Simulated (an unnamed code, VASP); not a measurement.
**InSb: VASP beside the unnamed code**

```
In Sb
1.0
     3.93479    0.74442    0.74442
     0.74442    3.93479    0.74442
     0.74442    0.74442    3.93479
In Sb
1 1
Direct
  0.00000 0.00000 0.00000
  0.50000 0.50000 0.50000
```

Alike in both runs: task single point; functional PBE; dispersion D3(BJ); k mesh 14 × 14 × 14; occupations gaussian, width 0.15 eV; no spin polarisation.

|  | VASP | unnamed code |
| --- | --- | --- |
| version | VASP 6.6.1 | unnamed code |
| potentials or method | VASP PAW PBE potentials, release 64 (In_d, Sb) | scalar-relativistic, plane waves, PAW |
| plane-wave cutoff (eV) | 520 | 420 |
| valence electrons in the cell | 18 | 28 |

```tsv
	VASP	unnamed code	unnamed code less VASP
gap on the k mesh at the Fermi level (eV)	none	none	-
pressure (GPa)	0.0	0.0	+0.04
traceless stress, the component that is largest in VASP (GPa)	1.10	1.10	+0.004
```

A gap of «none» marks a metal or a gap that the smearing closes. VASP's potentials hold 18 valence electrons a cell and the unnamed code's 28, so a difference there can come from the potentials and not from the codes.

Spin-orbit coupling is off throughout.

Cost of the runs:

|  | VASP | unnamed code |
| --- | --- | --- |
| wall time | not given | 14 s |
| run on | 1 core | 1 thread |
| processor | virtual AMD Turin | Intel Xeon at 2.7 GHz |
| launch command | `mpirun -np 1 vasp_std > vasp.out` | `dft run input.yaml --threads 1 --pin off --max-ram 2560MiB --backend cpu --events-out ev --progress --plain --runs-dir out` |

Each time is that of a single run on a host shared with other jobs, which can slow it. A run may also have computed things that aren't shown. The unnamed code was a development build.
